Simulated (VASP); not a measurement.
# Hg3Te (P6_3/mmc) in VASP: single point with PBE

Aim: the single point of Hg3Te with PBE.

Everything below comes from runs of VASP 6.6.1. Logs are shortened: lines on timing, memory, paths and dates and some standing lists are left out, and cuts for length are marked.

**1. The cell of the first run**

It takes space group P6_3/mmc (No. 194, hexagonal). Conventional cell: a = 8.000 Å, b = 8.000 Å, c = 4.208 Å, α = 90.00°, β = 90.00°, γ = 120.00°. Within 4.3 Å of Hg (site symmetry mm2) lie 10 Hg at 3.11 to 4.21 Å and 4 Te at 3.13 to 4.00 Å. Te (site symmetry -6m2) has 12 Hg at 3.13 to 4.00 Å and 2 Te at 4.21 Å within 4.3 Å.

**2. Single point, PBE**

The input, INCAR:

```
SYSTEM = Hg3Te
PREC = Accurate
ENCUT = 500
EDIFF = 1E-6
ISMEAR = 0
SIGMA = 0.1
LREAL = .FALSE.
LASPH = .TRUE.
NELM = 120
ALGO = Normal
ISIF = 2
LWAVE = .FALSE.
LCHARG = .FALSE.
GGA = PE
NBANDS = 52
GGA_COMPAT = .FALSE.
```

The input, KPOINTS:

```
regular mesh
0
G
  6 6 8
  0 0 0
```

The input, POSCAR:

```
Hg3Te
1.0
    7.9996485728      0.0000000000      0.0000000000
   -3.9998242864      6.9278988854      0.0000000000
    0.0000000000      0.0000000000      4.2076873729
Hg Te
6 2
Direct
    0.8342802777      0.6685605554      0.2500000000
    0.1657197223      0.8342802777      0.7500000000
    0.3314394446      0.1657197223      0.2500000000
    0.1657197223      0.3314394446      0.7500000000
    0.8342802777      0.1657197223      0.2500000000
    0.6685605554      0.8342802777      0.7500000000
    0.3333333333      0.6666666667      0.2500000000
    0.6666666667      0.3333333333      0.7500000000
```

Potentials or basis: VASP PAW PBE potentials, release 64 (Hg, Te).

Run with:

```console
> cat potpaw_PBE.64/Hg/POTCAR potpaw_PBE.64/Te/POTCAR > POTCAR
> mpirun -np 1 vasp_std > vasp.out
```

OUTCAR:

```text
SYSTEM = Hg3Te
   PREC = Accurate
   ENCUT = 500
   EDIFF = 1E-6
   ISMEAR = 0
   LREAL = .FALSE.
   LASPH = .TRUE.
   NELM = 120
   ISIF = 2
   GGA = PE

 ion  position               nearest neighbor table
   1  0.834  0.669  0.250-   2 3.11   2 3.11   6 3.11   6 3.11   8 3.13   8 3.13
   2  0.166  0.834  0.750-   1 3.11   1 3.11   3 3.11   3 3.11   7 3.13   7 3.13
   3  0.331  0.166  0.250-   4 3.11   4 3.11   2 3.11   2 3.11   8 3.13   8 3.13
   4  0.166  0.331  0.750-   5 3.11   5 3.11   3 3.11   3 3.11   7 3.13   7 3.13
   5  0.834  0.166  0.250-   4 3.11   4 3.11   6 3.11   6 3.11   8 3.13   8 3.13
   6  0.669  0.834  0.750-   1 3.11   1 3.11   5 3.11   5 3.11   7 3.13   7 3.13
   7  0.333  0.667  0.250-   2 3.13   2 3.13   6 3.13   6 3.13   4 3.13   4 3.13
   8  0.667  0.333  0.750-   5 3.13   5 3.13   3 3.13   3 3.13   1 3.13   1 3.13

  LATTYP: Found a hexagonal cell.
 ALAT       =     7.9996485728
 C/A-ratio  =     0.5259840272

  Lattice vectors:

 A1 = (   7.9996485728,   0.0000000000,   0.0000000000)
 A2 = (  -3.9998242864,   6.9278988854,   0.0000000000)
 A3 = (   0.0000000000,   0.0000000000,   4.2076873729)

Analysis of symmetry for initial positions (statically):
=====================================================================
 Subroutine PRICEL returns:
 Original cell was already a primitive cell.

 Routine SETGRP: Setting up the symmetry group for a
 hexagonal supercell.

 Subroutine GETGRP returns: Found 24 space group operations
 (whereof 12 operations were pure point group operations)
 out of a pool of 24 trial point group operations.

The static configuration has the point symmetry D_3d.
 The point group associated with its full space group is D_6h.

Analysis of symmetry for dynamics (positions and initial velocities):
=====================================================================
 Subroutine PRICEL returns:
 Original cell was already a primitive cell.

 Routine SETGRP: Setting up the symmetry group for a
 hexagonal supercell.

 Subroutine GETGRP returns: Found 24 space group operations
 (whereof 12 operations were pure point group operations)
 out of a pool of 24 trial point group operations.

The dynamic configuration has the point symmetry D_3d.
 The point group associated with its full space group is D_6h.

 Subroutine INISYM returns: Found 24 space group operations
 (whereof 12 operations are pure point group operations),
 and found     1 'primitive' translations

----------------------------------------------------------------------------------------
[... 113 lines left out ...]
   POTIM  = 0.5000    time-step for ionic-motion
   TEBEG  =    0.0;   TEEND  =   0.0 temperature during run
   PSTRESS=    0.0 pullay stress
   NELECT =      84.0000    total number of electrons
   NUPDOWN=      -1.0000    fix difference up-down
   EMIN   =  10.00;   EMAX   =-10.00  energy-range for DOS
   EFERMI =   0.00;   METHOD = LEGACY
   ISMEAR =     0;   SIGMA  =   0.10  broadening in eV -4-tet -1-fermi 0-gaus
   EFERMI_NEDOS =   21; number of points for ismear=-14 and -15
   IALGO  =     38    algorithm
   IMIX   =      4    mixing-type and parameters
     AMIX     =   0.40;   BMIX     =  1.00
     AMIX_MAG =   1.60;   BMIX_MAG =  1.00
  volume/ion in A,a.u.               =      29.15       196.71
  Fermi-wavevector in a.u.,A,eV,Ry     =   1.164830  2.201210 18.460785  1.356829
  Thomas-Fermi vector in A             =   2.301363
   LORBIT       =      0    0 simple, 1 ext, 2 COOP (PROOUT), +10 PAW based schemes
   GGA     = PE    functional components
   LHFCALC =     F    Hartree Fock is set to
   AEXX    =    0.0000 exact exchange contribution
   IVDW    =     0    specifies the selected vdW correction
   LEPSILON=     F    determine dielectric tensor
   LRPA    =     F    only Hartree local field effects (RPA)
 non-spin polarized calculation
 Gauss-broadening in eV      SIGMA  =   0.10
  energy-cutoff  :      500.00
  volume of cell :      233.19
 maximum number of plane-waves:      5991
 NGX is ok and might be reduce to    60

 number of electron      84.0000006 magnetization

 Free energy of the ion-electron system (eV)
  ---------------------------------------------------
  ext. energy  EPLUGINS =         0.00000000
  ---------------------------------------------------
  free energy    TOTEN  =        -6.73744000 eV

  energy without entropy =       -6.70719512  energy(sigma->0) =       -6.72231756

 E-fermi :   2.4424     XC(G=0):  -9.7219

 val. band max:        2.4391736706   @ k =   0.1667   0.0000   0.2500
 cond. band min:       2.4540604860   @ k =   0.0000   0.0000   0.0000
 fundamental gap:      0.0148868154
 Fermi energy:         2.4424065406

 k-point     1 :       0.0000    0.0000    0.0000
  band No.  band energies     occupation
      1      -8.6021      2.00000
      2      -8.2841      2.00000
      3      -4.4583      2.00000
      4      -4.4030      2.00000
      5      -4.4030      2.00000
      6      -4.3621      2.00000
[... 1309 lines left out ...]
     51       7.2397      0.00000
     52       7.9985      0.00000

 [... further k-points ...]

------------------------ aborting loop because EDIFF is reached ----------------------------------------

  FORCE on cell =-STRESS in cart. coord.  units (eV):
  Direction    XX          YY          ZZ          XY          YZ          ZX
  --------------------------------------------------------------------------------------
  -------------------------------------------------------------------------------------
  Total        0.1543641      0.1543641      0.2106259      0.0000000      0.0000000      0.0000000
  in kB        1.0605739      1.0605739      1.4471262      0.0000000      0.0000000      0.0000000
  external PRESSURE =       1.1894247 kB  Pullay stress =       0.0000000 kB

 VOLUME and BASIS-vectors are now :
 -----------------------------------------------------------------------------
  energy-cutoff  :      500.00
  volume of cell :      233.19
      direct lattice vectors                 reciprocal lattice vectors
     7.999648573  0.000000000  0.000000000     0.125005491  0.072171954  0.000000000
    -3.999824286  6.927898885  0.000000000     0.000000000  0.144343908  0.000000000
     0.000000000  0.000000000  4.207687373     0.000000000  0.000000000  0.237660242

 POSITION                                       TOTAL-FORCE (eV/Angst)
 -----------------------------------------------------------------------------------
      3.99982      4.63172      1.05192        -0.000000     -0.007434      0.000000
     -2.01127      5.77981      3.15577         0.006438     -0.003717     -0.000000
      1.98855      1.14809      1.05192         0.006438      0.003717     -0.000000
     -0.00000      2.29618      3.15577         0.000000      0.007434     -0.000000
      6.01110      1.14809      1.05192        -0.006438      0.003717      0.000000
      2.01127      5.77981      3.15577        -0.006438     -0.003717      0.000000
     -0.00000      4.61860      1.05192         0.000000      0.000000      0.000000
      3.99982      2.30930      3.15577        -0.000000      0.000000      0.000000
 -----------------------------------------------------------------------------------
    total drift:                               -0.000000      0.000000     -0.000000

  FREE ENERGIE OF THE ION-ELECTRON SYSTEM (eV)
  ---------------------------------------------------
  free  energy   TOTEN  =        -6.7374399998 eV

  energy  without entropy=       -6.7071951176  energy(sigma->0) =       -6.72231756
```

Wall time 5.2 min (1 thread of AMD EPYC 7R43 (Zen 3), shared host); peak memory 0.46 GiB.

What came out:

```
Free energy            : -6.7374 eV
Pressure               : 0.1 GPa
Largest force          : 0.007 eV/Å
Band gap on the k mesh : zero (bands 42 and 43 overlap by 3.02 eV)
```

Forces on the atoms (eV/Å):
```
Hg   0.000 -0.007  0.000
Hg   0.006 -0.004  0.000
Hg   0.006  0.004  0.000
Hg   0.000  0.007  0.000
Hg  -0.006  0.004  0.000
Hg  -0.006 -0.004  0.000
Te   0.000  0.000  0.000
Te   0.000  0.000  0.000
```

Caveat: spin-orbit coupling is left out, which moves the levels of the heavy elements.
